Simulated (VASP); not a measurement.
# AgBr (Fm-3m) in VASP: a series of runs, part 2 of 2

VASP 6.6.1.

## (3) Elastic constants, PBEsol

The input, INCAR:

```
PREC = Accurate
ENCUT = 500
EDIFF = 1E-8
ISMEAR = 0
SIGMA = 0.01
LREAL = False
LASPH = True
NELM = 120
ALGO = Normal
ISIF = 3
LWAVE = False
LCHARG = False
GGA = PS
NBANDS = 16
IBRION = 6
NFREE = 2
POTIM = 0.015
NSW = 1
GGA_COMPAT = False
```

The input, KPOINTS:

```
regular mesh
0
Gamma
  6 6 6
```

The input, POSCAR:

```
AgBr
1.0
    0.0000000000      2.7140689236      2.7140689236
    2.7140689236      0.0000000000      2.7140689236
    2.7140689236      2.7140689236      0.0000000000
Ag Br
1 1
Direct
    0.0000000000      0.0000000000      0.0000000000
    0.5000000000      0.5000000000      0.5000000000
```

Potentials or basis: VASP PAW PBE potentials, release 64 (Ag, Br).

Started as:

```
> cat potpaw_PBE.64/Ag/POTCAR potpaw_PBE.64/Br/POTCAR > POTCAR
> mpirun -np 1 vasp_std > vasp.out
```

OUTCAR:

```text
PREC = Accurate
   ENCUT = 500
   EDIFF = 1E-8
   ISMEAR = 0
   LREAL = False
   LASPH = True
   NELM = 120
   ISIF = 3
   GGA = PS
   IBRION = 6
   NFREE = 2
   POTIM = 0.015
   NSW = 1

 ion  position               nearest neighbor table
   1  0.000  0.000  0.000-   2 2.71   2 2.71   2 2.71   2 2.71   2 2.71   2 2.71
   2  0.500  0.500  0.500-   1 2.71   1 2.71   1 2.71   1 2.71   1 2.71   1 2.71

  LATTYP: Found a face centered cubic cell.
 ALAT       =     5.4281378472

  Lattice vectors:

 A1 = (   0.0000000000,   2.7140689236,   2.7140689236)
 A2 = (   2.7140689236,   0.0000000000,   2.7140689236)
 A3 = (   2.7140689236,   2.7140689236,   0.0000000000)

Analysis of symmetry for initial positions (statically):
=====================================================================
 Subroutine PRICEL returns:
 Original cell was already a primitive cell.

 Routine SETGRP: Setting up the symmetry group for a
 face centered cubic supercell.

 Subroutine GETGRP returns: Found 48 space group operations
 (whereof 48 operations were pure point group operations)
 out of a pool of 48 trial point group operations.

The static configuration has the point symmetry O_h .

Analysis of symmetry for dynamics (positions and initial velocities):
=====================================================================
 Subroutine PRICEL returns:
 Original cell was already a primitive cell.
[... 812 lines left out ...]
  in kB       99.9514048     99.7089825     99.7089825     -0.0000000      0.0000000      0.0000000
  external PRESSURE =      99.7897899 kB  Pullay stress =       0.0000000 kB
[... 17 lines left out ...]
  FREE ENERGIE OF THE ION-ELECTRON SYSTEM (eV)
  ---------------------------------------------------
  free  energy   TOTEN  =        -5.5412423261 eV

  energy  without entropy=       -5.5412423261  energy(sigma->0) =       -5.54124233

 INTERNAL STRAIN TENSORS FROM STRAINED CELLS
 ============================================

 INTERNAL STRAIN TENSOR FOR ION    1 for displacements in x,y,z  (eV/Angst):
          X           Y           Z          XY          YZ          ZX
  --------------------------------------------------------------------------------
  x     0.00000     0.00000    -0.00000     0.00000    -0.00000    -0.00000
  y     0.00000     0.00000    -0.00000    -0.00000     0.00000    -0.00000
  z     0.00000     0.00000    -0.00000     0.00000     0.00000     0.00000

 INTERNAL STRAIN TENSORS FROM DISPLACED ATOMS
 ============================================

 INTERNAL STRAIN TENSOR FOR ION    1 for displacements in x,y,z  (eV/Angst):
          X           Y           Z          XY          YZ          ZX
  --------------------------------------------------------------------------------
  x     0.00000     0.00000     0.00000     0.00000     0.00000     0.00000
  y     0.00000     0.00000     0.00000     0.00000     0.00000     0.00000
  z     0.00000     0.00000     0.00000     0.00000     0.00000     0.00000

 INTERNAL STRAIN TENSOR FOR ION    2 for displacements in x,y,z  (eV/Angst):
          X           Y           Z          XY          YZ          ZX
  --------------------------------------------------------------------------------
  x     0.00000     0.00000     0.00000     0.00000     0.00000     0.00000
  y     0.00000     0.00000     0.00000     0.00000     0.00000     0.00000
  z     0.00000     0.00000     0.00000     0.00000     0.00000     0.00000

 Eigenvectors and eigenvalues of the dynamical matrix
 ----------------------------------------------------

   1 f  =    4.015291 THz    25.228818 2PiTHz  133.935696 cm-1    16.605902 meV
             X         Y         Z           dx          dy          dz
      0.000000  0.000000  0.000000     0.000000    0.000000   -0.652741
      2.714069  2.714069  2.714069     0.000000    0.000000    0.757581
[... 21 lines left out ...]
   6 f/i=    0.002168 THz     0.013624 2PiTHz    0.072327 cm-1     0.008967 meV
             X         Y         Z           dx          dy          dz
      0.000000  0.000000  0.000000     0.738592   -0.168554    0.000000
      2.714069  2.714069  2.714069     0.636381   -0.145228    0.000000

--------------------------------------------------------------------------------------------------------

 ELASTIC MODULI CONTR FROM IONIC RELAXATION (kBar)
 Direction    XX          YY          ZZ          XY          YZ          ZX
 --------------------------------------------------------------------------------
 XX           0.0000      0.0000      0.0000      0.0000      0.0000      0.0000
 YY           0.0000      0.0000      0.0000      0.0000      0.0000      0.0000
 ZZ           0.0000      0.0000      0.0000      0.0000      0.0000      0.0000
 XY           0.0000      0.0000      0.0000      0.0000      0.0000      0.0000
 YZ           0.0000      0.0000      0.0000      0.0000      0.0000      0.0000
 ZX           0.0000      0.0000      0.0000      0.0000      0.0000      0.0000
 --------------------------------------------------------------------------------

 TOTAL ELASTIC MODULI (kBar)
 Direction    XX          YY          ZZ          XY          YZ          ZX
 --------------------------------------------------------------------------------
 XX        1617.8333    565.0745    565.0745      0.0000      0.0000      0.0000
 YY         565.0745   1617.8333    565.0745      0.0000      0.0000      0.0000
 ZZ         565.0745    565.0745   1617.8333      0.0000     -0.0000      0.0000
 XY           0.0000      0.0000      0.0000     16.9087     -0.0000     -0.0000
 YZ           0.0000      0.0000     -0.0000     -0.0000     16.9087      0.0000
 ZX           0.0000      0.0000      0.0000     -0.0000      0.0000     16.9087
 --------------------------------------------------------------------------------
```

OSZICAR:

```text
N       E                     dE             d eps       ncg     rms          rms(c)
DAV:   1     0.976563754318E+02    0.97656E+02   -0.84504E+03   536   0.986E+02
DAV:   2    -0.242655155707E+01   -0.10008E+03   -0.93963E+02   648   0.222E+02
DAV:   3    -0.566696241131E+01   -0.32404E+01   -0.32357E+01   600   0.410E+01
DAV:   4    -0.568205574070E+01   -0.15093E-01   -0.15093E-01   632   0.304E+00
[... 204 lines left out ...]
DAV:   4    -0.554124176086E+01    0.98899E-05   -0.35222E-05  1168   0.386E-02    0.993E-03
DAV:   5    -0.554124235872E+01   -0.59786E-06   -0.57111E-06  1096   0.136E-02    0.376E-03
DAV:   6    -0.554124234356E+01    0.15165E-07   -0.13681E-07  1232   0.270E-03    0.245E-03
DAV:   7    -0.554124232632E+01    0.17233E-07   -0.21594E-08  1032   0.117E-03    0.701E-04
DAV:   8    -0.554124232614E+01    0.18576E-09   -0.55887E-09   704   0.474E-04
  17 F= -.55412423E+01 E0= -.55412423E+01  d E =-.705035E-44
```

stdout:

```text
POSCAR found type information on POSCAR AgBr
 POSCAR found :  2 types and       2 ions
 scaLAPACK will be used
 -----------------------------------------------------------------------------
|                                                                             |
|                                                                             |
|     You enforced a specific xc type in the INCAR file but a different       |
|     I HOPE YOU KNOW WHAT YOU ARE DOING!                                     |
|                                                                             |
[... 33 lines left out ...]
 Finite differences progress:
 bond charge predicted
 Finite differences progress:
 bond charge predicted
 Finite differences progress:
 bond charge predicted
 Finite differences progress:
 bond charge predicted
 Finite differences progress:
 bond charge predicted
 Finite differences progress:
```

Wall time 3.2 min (1 thread of Intel Xeon 6975P-C (Granite Rapids), shared host); peak memory 0.21 GiB.

What came out:

```
Elastic constants C11, C12, C44                         : 172, 66, 2 GPa
Voigt bulk modulus                                      : 102 GPa
Highest phonon frequency at Γ, LO-TO splitting left out : 134 cm⁻¹
```

Phonon frequencies in cm⁻¹ (negative: imaginary):
```
              q point        frequencies
(0.000, 0.000, 0.000)  0 0 0 134 134 134
```

Elastic tensor in Voigt notation (GPa, in the Cartesian axes of the cell as first typed):
```
172  66  66   0   0   0
 66 172  66   0   0   0
 66  66 172   0   0   0
  0   0   0   2   0   0
  0   0   0   0   2   0
  0   0   0   0   0   2
```

Clamped-ion elastic tensor (GPa):
```
172  66  66   0   0   0
 66 172  66   0   0   0
 66  66 172   0   0   0
  0   0   0   2   0   0
  0   0   0   0   2   0
  0   0   0   0   0   2
```

Note on the elastic constants: the cell is under a pressure of 10.0 GPa, the mean of the first three numbers on the first "in kB" line of OUTCAR. That line isn't among those quoted here. VASP's IBRION = 6 tables leave the pressure out of the nine constants of the upper-left block (C11, C12, …, C33). This is a convention, and it matters only for a stressed cell: the moduli and the test of stability need the slopes of stress against strain, which include it. So 10.0 GPa was added to those nine, and the others, such as C44, are unchanged. That makes C11 172 GPa in place of 162, and the Voigt bulk modulus 102 GPa in place of 92. The table in the OUTCAR excerpt is as VASP printed it.

Caveat: the cell is under stress, which shifts elastic constants; the PAW data sets were made with another functional, which shifts forces and pressure a little.

## (4) Elastic constants, PBEsol

This run uses another cell than the first one, of 22.85 Å³/atom.

The input, INCAR:

```
SYSTEM = AgBr
  PREC = Accurate
  ENCUT = 500
  EDIFF = 1E-8
  ISMEAR = 0
  SIGMA = 0.01
  LREAL = .FALSE.
  LASPH = .TRUE.
  NELM = 120
  ALGO = Normal
  ISIF = 3
  LWAVE = .FALSE.
  LCHARG = .TRUE.
  GGA = PS
  IBRION = 6
  NFREE = 2
  POTIM = 0.015
  NSW = 1
  GGA_COMPAT = .FALSE.
```

The input, KPOINTS:

```
Automatic mesh
0
G
  6 6 6
  0 0 0
```

The input, POSCAR:

```
AgBr
1.0
    0.0000000000      2.8376950295      2.8376950295
    2.8376950295      0.0000000000      2.8376950295
    2.8376950295      2.8376950295      0.0000000000
Ag Br
1 1
Direct
    0.0000000000      0.0000000000      0.0000000000
    0.5000000000      0.5000000000      0.5000000000
```

Started as:

```
> cat potpaw_PBE.64/Ag/POTCAR potpaw_PBE.64/Br/POTCAR > POTCAR
> mpirun -np 1 vasp_std > vasp.out
```

Run time: 3.6 min. Hardware: 1 thread of Intel Xeon 6975P-C (Granite Rapids), shared host; peak memory 0.23 GiB.

The run converged. Its results:

```
Elastic constants C11, C12, C44                         : 78, 40, 7 GPa
Voigt bulk modulus                                      : 52 GPa
Highest phonon frequency at Γ, LO-TO splitting left out : 87 cm⁻¹
```

Phonon frequencies in cm⁻¹ (negative: imaginary):
| q point | frequencies |
| --- | --- |
| (0.000, 0.000, 0.000) | 0 0 0 87 87 87 |

Elastic tensor in Voigt notation (GPa, in the Cartesian axes of the cell as first typed):
```
78 40 40  0  0  0
40 78 40  0  0  0
40 40 78  0  0  0
 0  0  0  7  0  0
 0  0  0  0  7  0
 0  0  0  0  0  7
```

Clamped-ion elastic tensor (GPa):
```
78 40 40  0  0  0
40 78 40  0  0  0
40 40 78  0  0  0
 0  0  0  7  0  0
 0  0  0  0  7  0
 0  0  0  0  0  7
```

Caveat: the PAW data sets were made with another functional, which shifts forces and pressure a little.
